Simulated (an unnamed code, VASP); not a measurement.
# Sc2GaN3: VASP beside the unnamed code

```xyz
6
Lattice="4.9419 0.0000 0.0000 -2.4710 4.2798 0.0000 0.0000 0.0000 5.3326" Properties=species:S:1:pos:R:3 pbc="T T T"
Sc    0.0000    2.8532    0.0000
Sc    2.4710    1.4266    0.0000
Ga    2.4710    1.4266    2.6663
N     0.0000    2.8532    2.0880
N     0.0000    2.8532    3.2445
N     0.0000    0.0000    2.6663
```

Alike in both runs: functional PBE; k mesh 3 × 3 × 2; occupations gaussian, width 0.15 eV; no spin polarisation.

The unnamed code relaxed the structure, and its values are those at the end. VASP's run is a single point on that final structure, the one shown.

```csv
,VASP,unnamed code
version,VASP 6.6.1,unnamed code
potentials or method,"VASP PAW PBE potentials, release 64 (Sc_sv, Ga_d, N_h)","scalar-relativistic, plane waves, PAW"
plane-wave cutoff (eV),1330,420
valence electrons in the cell,50,50
```

The unnamed code gave:

```
gap on the k mesh at the Fermi level (eV) : none
pressure (GPa)                            : 0.1
rms of the force components (eV/Å)        : 0.021
```

Q: Estimate VASP's values.

A: gap on the k mesh at the Fermi level (eV): none; pressure (GPa): 0.2; rms of the force components (eV/Å): 0.013.

A gap of «none» marks a metal or a gap that the smearing closes.

The k mesh is coarse, so the values compare programs but aren't converged.

Run times:

|  | VASP | unnamed code |
| --- | --- | --- |
| wall time | not given | 45 s |
| run on | 1 core | 1 thread |
| processor | AMD EPYC 7R13 (Zen 3) | Arm Neoverse V1 |
| launch command | `mpirun -np 1 vasp_std > vasp.out` | `dft run input.yaml --threads 1 --pin off --max-ram 2560MiB --backend cpu --events-out ev --progress --plain --runs-dir out` |

Each time is that of a single run on a shared host, so it is rough. The unnamed code's time covers its whole relaxation, of 15 steps. The unnamed code was a development build. These times show the scale of the cost.
